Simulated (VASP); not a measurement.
# Sb (I4/mcm) in VASP: a series of runs

The runs below take Sb through single point, with PBEsol.

Everything below comes from runs of VASP 6.6.1. Logs are shortened: lines on timing, memory, paths and dates and some standing lists are left out, and cuts for length are marked.

### 1 The cell of the first run

Symmetry: I4/mcm, No. 140, tetragonal system. The conventional cell has a = 8.236 Å, b = 8.236 Å, c = 4.078 Å, α = 90.00°, β = 90.00°, γ = 90.00°. Within 4.1 Å of Sb (site symmetry m2m) lie 9 Sb at 3.03 to 4.08 Å.

### 2 Single point, PBEsol (strained)

Input file INCAR:

```
SYSTEM = Sb
PREC = Accurate
ENCUT = 520
EDIFF = 1E-7
ISMEAR = 0
SIGMA = 0.1
LREAL = .FALSE.
LASPH = .TRUE.
NELM = 80
ALGO = Normal
ISIF = 2
LWAVE = .FALSE.
LCHARG = .TRUE.
GGA = PS
LELF = .TRUE.
LVHAR = .TRUE.
NBANDS = 18
```

Input file KPOINTS:

```
regular mesh
0
G
  12 12 12
  0 0 0
```

Input file POSCAR:

```
Sb
1.0
   -4.1178245762      4.1178245762      2.0392397585
    4.1178245762     -4.1178245762      2.0392397585
    4.1178245762      4.1178245762     -2.0392397585
Sb
4
Direct
    0.3461050359      0.1538949641      0.5000000000
    0.8461050359      0.3461050359      0.1922100717
    0.6538949641      0.8461050359      0.5000000000
    0.1538949641      0.6538949641      0.8077899283
```

Potentials or basis: VASP PAW PBE potentials, release 64 (Sb).

Command:

```console
cat potpaw_PBE.64/Sb/POTCAR > POTCAR
mpirun -np 1 vasp_std > vasp.out
```

OUTCAR:

```text
SYSTEM = Sb
   PREC = Accurate
   ENCUT = 520
   EDIFF = 1E-7
   ISMEAR = 0
   LREAL = .FALSE.
   LASPH = .TRUE.
   NELM = 80
   ISIF = 2
   GGA = PS

 ion  position               nearest neighbor table
   1  0.346  0.154  0.500-   3 3.03   3 3.03   4 3.25   2 3.25   2 3.25   4 3.25   3 3.58
   2  0.846  0.346  0.192-   4 3.03   4 3.03   3 3.25   1 3.25   1 3.25   3 3.25   4 3.58
   3  0.654  0.846  0.500-   1 3.03   1 3.03   4 3.25   2 3.25   4 3.25   2 3.25   1 3.58
   4  0.154  0.654  0.808-   2 3.03   2 3.03   1 3.25   3 3.25   1 3.25   3 3.25   2 3.58

  LATTYP: Found a body centered tetragonal cell.
 ALAT       =     8.2356491524
 C/A-ratio  =     0.4952225916

  Lattice vectors:

 A1 = (  -4.1178245762,   4.1178245762,   2.0392397585)
 A2 = (   4.1178245762,  -4.1178245762,   2.0392397585)
 A3 = (   4.1178245762,   4.1178245762,  -2.0392397585)

Analysis of symmetry for initial positions (statically):
=====================================================================
 Subroutine PRICEL returns:
 Original cell was already a primitive cell.

 Routine SETGRP: Setting up the symmetry group for a
 body centered tetragonal supercell.

 Subroutine GETGRP returns: Found 16 space group operations
 (whereof  8 operations were pure point group operations)
 out of a pool of 16 trial point group operations.

The static configuration has the point symmetry C_4h.
 The point group associated with its full space group is D_4h.

Analysis of symmetry for dynamics (positions and initial velocities):
=====================================================================
 Subroutine PRICEL returns:
 Original cell was already a primitive cell.

 Routine SETGRP: Setting up the symmetry group for a
 body centered tetragonal supercell.

 Subroutine GETGRP returns: Found 16 space group operations
 (whereof  8 operations were pure point group operations)
 out of a pool of 16 trial point group operations.

The dynamic configuration has the point symmetry C_4h.
 The point group associated with its full space group is D_4h.

 Subroutine INISYM returns: Found 16 space group operations
 (whereof  8 operations are pure point group operations),
 and found     1 'primitive' translations

----------------------------------------------------------------------------------------

                                     Primitive cell

  volume of cell :     138.3133

  direct lattice vectors                    reciprocal lattice vectors
    -4.117824576  4.117824576  2.039239758     0.000000000  0.121423337  0.245189413
     4.117824576 -4.117824576  2.039239758     0.121423337  0.000000000  0.245189413
     4.117824576  4.117824576 -2.039239758     0.121423337  0.121423337  0.000000000

  length of vectors
     6.170207231  6.170207231  6.170207231     0.273608251  0.273608251  0.171718530

  position of ions in fractional coordinates (direct lattice)
     0.346105036  0.153894964  0.500000000
     0.846105036  0.346105036  0.192210072
     0.653894964  0.846105036  0.500000000
     0.153894964  0.653894964  0.807789928

  ion indices of the primitive-cell ions
   primitive index   ion index
                 1           1
                 2           2
                 3           3
                 4           4

----------------------------------------------------------------------------------------

 KPOINTS: regular mesh

Automatic generation of k-mesh.
 Grid dimensions read from file:
 generate k-points for:   12   12   12

 Generating k-lattice:

  Cartesian coordinates                     Fractional coordinates (reciprocal lattice)
     0.000000000  0.010118611  0.020432451     0.083333333 -0.000000000  0.000000000
     0.010118611  0.000000000  0.020432451    -0.000000000  0.083333333  0.000000000
     0.010118611  0.010118611  0.000000000     0.000000000  0.000000000  0.083333333

  Length of vectors
     0.022800688  0.022800688  0.014309877

  Shift w.r.t. Gamma in fractional coordinates (k-lattice)
     0.000000000  0.000000000  0.000000000

 Subroutine IBZKPT returns following result:
 ===========================================

 Found    163 irreducible k-points:

 Following reciprocal coordinates:
            Coordinates               Weight
  0.000000  0.000000  0.000000      1.000000
  0.083333  0.000000 -0.000000      8.000000
  0.166667  0.000000 -0.000000      8.000000
  0.250000  0.000000 -0.000000      8.000000
  0.333333  0.000000 -0.000000      8.000000
  0.416667  0.000000 -0.000000      8.000000
[... 16 lines left out ...]
  0.500000  0.166667 -0.000000     16.000000
 -0.416667  0.166667  0.000000     16.000000
 [... further k-points ...]
   k-points           NKPTS =    163   k-points in BZ     NKDIM =    163   number of bands    NBANDS=     18
   number of dos      NEDOS =    301   number of ions     NIONS =      4
   total plane-waves  NPLWV = 110592
   dimension x,y,z NGX =    48 NGY =   48 NGZ =   48
   dimension x,y,z NGXF=    96 NGYF=   96 NGZF=   96
   ions per type =               4
   NGX,Y,Z   is equivalent  to a cutoff of  12.93, 12.93, 12.93 a.u.
   NGXF,Y,Z  is equivalent  to a cutoff of  25.87, 25.87, 25.87 a.u.
 SYSTEM =  Sb
   PREC   = accura    normal or accurate (medium, high low for compatibility)
   ISTART =      0    job   : 0-new  1-cont  2-samecut
   ICHARG =      2    charge: 1-file 2-atom 10-const
   ISPIN  =      1    spin polarized calculation?
   LNONCOLLINEAR =      F non collinear calculations
   LSORBIT =      F    spin-orbit coupling
   LASPH  =      T    aspherical Exc in radial PAW
   ENCUT  =  520.0 eV  38.22 Ry    6.18 a.u.  11.47 11.47 11.47*2*pi/ulx,y,z
   NELM   =     80;   NELMIN=  2; NELMDL= -5     # of ELM steps
   EDIFF  = 0.1E-06   stopping-criterion for ELM
   LREAL  =      F    real-space projection
   EDIFFG = 0.1E-05   stopping-criterion for IOM
   NSW    =      0    number of steps for IOM
   IBRION =     -1    ionic relax: 0-MD 1-quasi-New 2-CG
   NFREE  =      0    steps in history (QN), initial steepest desc. (CG)
   ISIF   =      2    stress and relaxation
   ISYM   =      2    0-nonsym 1-usesym 2-fastsym
   POTIM  = 0.5000    time-step for ionic-motion
   TEBEG  =    0.0;   TEEND  =   0.0 temperature during run
   PSTRESS=    0.0 pullay stress
   NELECT =      20.0000    total number of electrons
   NUPDOWN=      -1.0000    fix difference up-down
   EMIN   =  10.00;   EMAX   =-10.00  energy-range for DOS
   EFERMI =   0.00;   METHOD = LEGACY
   ISMEAR =     0;   SIGMA  =   0.10  broadening in eV -4-tet -1-fermi 0-gaus
   EFERMI_NEDOS =   21; number of points for ismear=-14 and -15
   IALGO  =     38    algorithm
   IMIX   =      4    mixing-type and parameters
     AMIX     =   0.40;   BMIX     =  1.00
     AMIX_MAG =   1.60;   BMIX_MAG =  1.00
  volume/ion in A,a.u.               =      34.58       233.35
  Fermi-wavevector in a.u.,A,eV,Ry     =   0.859271  1.623787 10.045817  0.738347
  Thomas-Fermi vector in A             =   1.976601
   LORBIT       =      0    0 simple, 1 ext, 2 COOP (PROOUT), +10 PAW based schemes
   GGA     = PS    functional components
   LHFCALC =     F    Hartree Fock is set to
   AEXX    =    0.0000 exact exchange contribution
   IVDW    =     0    specifies the selected vdW correction
   LEPSILON=     F    determine dielectric tensor
   LRPA    =     F    only Hartree local field effects (RPA)
 non-spin polarized calculation
 Gauss-broadening in eV      SIGMA  =   0.10
  energy-cutoff  :      520.00
  volume of cell :      138.31
 maximum number of plane-waves:      3767
 NGX is ok and might be reduce to    48

 number of electron      20.0000000 magnetization

 Free energy of the ion-electron system (eV)
  ---------------------------------------------------
  ext. energy  EPLUGINS =         0.00000000
  ---------------------------------------------------
  free energy    TOTEN  =       -17.09703294 eV

  energy without entropy =      -17.08070885  energy(sigma->0) =      -17.08887089

 E-fermi :   5.4155     XC(G=0):  -8.9205

 val. band max:        5.4135520018   @ k =  -0.1667   0.0833   0.0000
 cond. band min:       5.4159593228   @ k =  -0.4167   0.1667   0.0833
 fundamental gap:      0.0024073210
 Fermi energy:         5.4155013292

 k-point     1 :       0.0000    0.0000    0.0000
  band No.  band energies     occupation
      1      -6.6978      2.00000
      2      -3.8157      2.00000
      3      -2.3704      2.00000
      4      -2.3704      2.00000
      5       0.9226      2.00000
      6       3.9915      2.00000
[... 10 lines left out ...]
     17      10.8196      0.00000
     18      12.1741      0.00000

 k-point     2 :       0.0833    0.0000   -0.0000
  band No.  band energies     occupation
      1      -6.6240      2.00000
      2      -3.8216      2.00000
      3      -2.3945      2.00000
      4      -2.2899      2.00000
      5       1.0424      2.00000
      6       3.3441      2.00000
[... 10 lines left out ...]
     17      10.4247      0.00000
     18      12.0595      0.00000

 k-point     3 :       0.1667    0.0000   -0.0000
  band No.  band energies     occupation
      1      -6.4031      2.00000
      2      -3.8138      2.00000
      3      -2.4597      2.00000
      4      -2.1313      2.00000
      5       1.3550      2.00000
      6       2.2188      2.00000
[... 10 lines left out ...]
     17       9.7143      0.00000
     18      11.5494      0.00000

 k-point     4 :       0.2500    0.0000   -0.0000
  band No.  band energies     occupation
      1      -6.0375      2.00000
      2      -3.7525      2.00000
      3      -2.5583      2.00000
      4      -2.1397      2.00000
      5       1.4446      2.00000
      6       1.4782      2.00000
[... 375 lines left out ...]
      4      -2.9586      2.00000
      5       0.6206      2.00000
      6       1.6317      2.00000
[... 10 lines left out ...]
     17      11.0976      0.00000
     18      11.4022      0.00000

 k-point    23 :       0.5000    0.1667   -0.0000
  band No.  band energies     occupation
      1      -5.2852      2.00000
      2      -3.9664      2.00000
      3      -2.9066      2.00000
      4      -2.6336      2.00000
      5       0.9068      2.00000
      6       1.9521      2.00000
[... 10 lines left out ...]
     17      10.9859      0.00000
     18      11.8508      0.00000

 k-point    24 :      -0.4167    0.1667    0.0000
  band No.  band energies     occupation
      1      -5.8184      2.00000
      2      -4.1801      2.00000
      3      -2.7569      2.00000
      4      -2.0498      2.00000
      5       1.2105      2.00000
      6       1.9414      2.00000
[... 10 lines left out ...]
     17      10.5335      0.00000
     18      11.7763      0.00000

 [... further k-points ...]
[... 5 lines left out ...]
  --------------------------------------------------------------------------------------
  -------------------------------------------------------------------------------------
  Total       -2.3120698     -2.3120698     -2.6109644      0.0000000     -0.0000000     -0.0000000
  in kB      -26.7822805    -26.7822805    -30.2445803      0.0000000     -0.0000000     -0.0000000
  external PRESSURE =     -27.9363805 kB  Pullay stress =       0.0000000 kB

 VOLUME and BASIS-vectors are now :
 -----------------------------------------------------------------------------
  energy-cutoff  :      520.00
  volume of cell :      138.31
      direct lattice vectors                 reciprocal lattice vectors
    -4.117824576  4.117824576  2.039239758     0.000000000  0.121423337  0.245189413
     4.117824576 -4.117824576  2.039239758     0.121423337  0.000000000  0.245189413
     4.117824576  4.117824576 -2.039239758     0.121423337  0.121423337  0.000000000

 POSITION                                       TOTAL-FORCE (eV/Angst)
 -----------------------------------------------------------------------------------
      1.26742      2.85040      0.00000        -0.179373      0.179373     -0.000000
     -1.26742      2.85040      2.03924         0.179373      0.179373      0.000000
      2.85040      1.26742      2.03924         0.179373     -0.179373      0.000000
      5.38525      1.26742     -0.00000        -0.179373     -0.179373      0.000000
 -----------------------------------------------------------------------------------
    total drift:                               -0.000000     -0.000000     -0.000000

  FREE ENERGIE OF THE ION-ELECTRON SYSTEM (eV)
  ---------------------------------------------------
  free  energy   TOTEN  =       -17.0970329406 eV

  energy  without entropy=      -17.0807088482  energy(sigma->0) =      -17.08887089
```

Run time: 4.6 min. Hardware: 1 thread of Intel Xeon 6975P-C (Granite Rapids), shared host; peak memory 0.53 GiB.

What came out:

```
Free energy            : -17.0970 eV
Pressure               : -2.8 GPa
Largest force          : 0.254 eV/Å
Band gap on the k mesh : zero (bands 10 and 11 overlap by 1.42 eV)
```

Forces in eV/Å, atoms in the order of the input:
```
Sb  -0.179  0.179  0.000
Sb   0.179  0.179  0.000
Sb   0.179 -0.179  0.000
Sb  -0.179 -0.179  0.000
```

Stress tensor (GPa, compression positive):
```
-2.68  0.00  0.00
 0.00 -2.68  0.00
 0.00  0.00 -3.02
```

Levels at points of the mesh, in eV from the Fermi level:
```
           k point  band 7  band 8  band 9  band 10  band 11  band 12  band 13  band 14
(0.00, 0.00, 0.00)   -1.21   -1.21   -0.89    -0.89    -0.59    -0.12     2.52     2.52
(0.50, 0.00, 0.00)   -2.19   -2.19   -1.03    -1.03    -0.38    -0.38     2.44     2.44
(0.50, 0.50, 0.00)   -2.32   -1.92   -0.92     0.07     0.25     2.14     2.25     2.83
(0.50, 0.50, 0.50)   -1.34   -1.34    0.18     0.60     1.50     1.93     1.93     2.09
```

Caveat: the cell differs from its parent crystal (strained); the PAW data sets were made with another functional, which shifts forces and pressure a little; spin-orbit coupling is left out, which moves the levels of the heavy elements.

### 3 Single point, PBEsol

This run uses another cell than the first one, of 32.90 Å³/atom.

Input file INCAR:

```
PREC = Accurate
ENCUT = 500
EDIFF = 1E-6
ISMEAR = 0
SIGMA = 0.1
LREAL = F
LASPH = T
NELM = 120
ALGO = Normal
ISIF = 2
LWAVE = F
LCHARG = F
GGA = PS
NBANDS = 18
GGA_COMPAT = F
```

Input file KPOINTS:

```
Automatic mesh
0
Gamma
  6 6 6
```

Input file POSCAR:

```
Sb
1.0
   -4.0300106443      4.0300106443      2.0254867038
    4.0300106443     -4.0300106443      2.0254867038
    4.0300106443      4.0300106443     -2.0254867038
Sb
4
Direct
    0.3487369400      0.1512630600      0.5000000000
    0.8487369400      0.3487369400      0.1974738800
    0.6512630600      0.8487369400      0.5000000000
    0.1512630600      0.6512630600      0.8025261200
```

Potentials or basis: VASP PAW PBE potentials, release 64 (Sb).

Command:

```console
cat potpaw_PBE.64/Sb/POTCAR > POTCAR
mpirun -np 1 vasp_std > vasp.out
```

Wall time 71 s (1 thread of Intel Xeon (Emerald Rapids), shared host); peak memory 0.32 GiB.

Results (log left out):

* Free energy: -17.1129 eV
* Pressure: -0.4 GPa
* Largest force: 0.103 eV/Å
* Band gap on the k mesh: zero (bands 10 and 11 overlap by 1.72 eV)

Forces in eV/Å, atoms in the order of the input:
```
Sb  -0.073  0.073  0.000
Sb   0.073  0.073  0.000
Sb   0.073 -0.073  0.000
Sb  -0.073 -0.073  0.000
```

Stress tensor (GPa, compression positive):
```
-0.50  0.00  0.00
 0.00 -0.50  0.00
 0.00  0.00 -0.14
```

Levels at points of the mesh, in eV from the Fermi level:
| k point | band 6 | band 7 | band 8 | band 9 | band 10 | band 11 | band 12 | band 13 | band 14 | band 15 |
| --- | --- | --- | --- | --- | --- | --- | --- | --- | --- | --- |
| (0.00, 0.00, 0.00) | -1.63 | -1.20 | -1.20 | -1.08 | -0.99 | -0.99 | -0.43 | 2.53 | 2.53 | 3.18 |
| (0.50, 0.00, 0.00) | -5.03 | -2.33 | -2.33 | -1.16 | -1.16 | -0.51 | -0.51 | 2.56 | 2.56 | 4.53 |
| (0.50, 0.50, 0.00) | -2.59 | -2.39 | -2.28 | -1.03 | 0.09 | 0.16 | 1.94 | 1.97 | 2.87 | 3.18 |
| (0.50, 0.50, 0.50) | -2.93 | -1.39 | -1.39 | 0.06 | 0.72 | 1.72 | 1.92 | 1.92 | 1.99 | 1.99 |

Caveat: the PAW data sets were made with another functional, which shifts forces and pressure a little; spin-orbit coupling is left out, which moves the levels of the heavy elements.

### 4 Single point, PBEsol (strained)

Input file INCAR:

```
SYSTEM = Sb
PREC = Accurate
ENCUT = 520
EDIFF = 1E-7
ISMEAR = 0
SIGMA = 0.1
LREAL = .FALSE.
LASPH = .TRUE.
NELM = 80
ALGO = Fast
ISIF = 2
LWAVE = .FALSE.
LCHARG = .TRUE.
GGA = PS
LELF = .TRUE.
LVHAR = .TRUE.
NBANDS = 18
```

Input file KPOINTS:

```
regular mesh
0
G
  12 12 12
  0 0 0
```

Input file POSCAR:

```
Sb
1.0
   -4.1178245762      4.1178245762      2.0392397585
    4.1178245762     -4.1178245762      2.0392397585
    4.1178245762      4.1178245762     -2.0392397585
Sb
4
Direct
    0.3461050359      0.1538949641      0.5000000000
    0.8461050359      0.3461050359      0.1922100717
    0.6538949641      0.8461050359      0.5000000000
    0.1538949641      0.6538949641      0.8077899283
```

Command:

```console
cat potpaw_PBE.64/Sb/POTCAR > POTCAR
mpirun -np 1 vasp_std > vasp.out
```

Run time: 16 min. Hardware: 1 thread of Oxide Virtual Turin-like, shared host; peak memory 0.49 GiB.

Results (log left out):

- Free energy: -17.0970 eV
- Pressure: -2.8 GPa
- Largest force: 0.254 eV/Å
- Band gap on the k mesh: zero (bands 10 and 11 overlap by 1.42 eV)

Forces on the atoms (eV/Å):
```
Sb  -0.179  0.179  0.000
Sb   0.179  0.179  0.000
Sb   0.179 -0.179  0.000
Sb  -0.179 -0.179  0.000
```

Stress tensor (GPa, compression positive):
```
-2.68  0.00  0.00
 0.00 -2.68  0.00
 0.00  0.00 -3.02
```

Levels at points of the mesh, in eV from the Fermi level:
```tsv
k point	band 8	band 9	band 10	band 11	band 12	band 13
(0.00, 0.00, 0.00)	-1.21	-0.89	-0.89	-0.59	-0.12	2.52
(0.50, 0.00, 0.00)	-2.19	-1.03	-1.03	-0.38	-0.38	2.44
(0.50, 0.50, 0.00)	-1.92	-0.92	0.07	0.25	2.14	2.25
(0.50, 0.50, 0.50)	-1.34	0.18	0.60	1.50	1.93	1.93
```

Caveat: the cell differs from its parent crystal (strained); the PAW data sets were made with another functional, which shifts forces and pressure a little; spin-orbit coupling is left out, which moves the levels of the heavy elements.
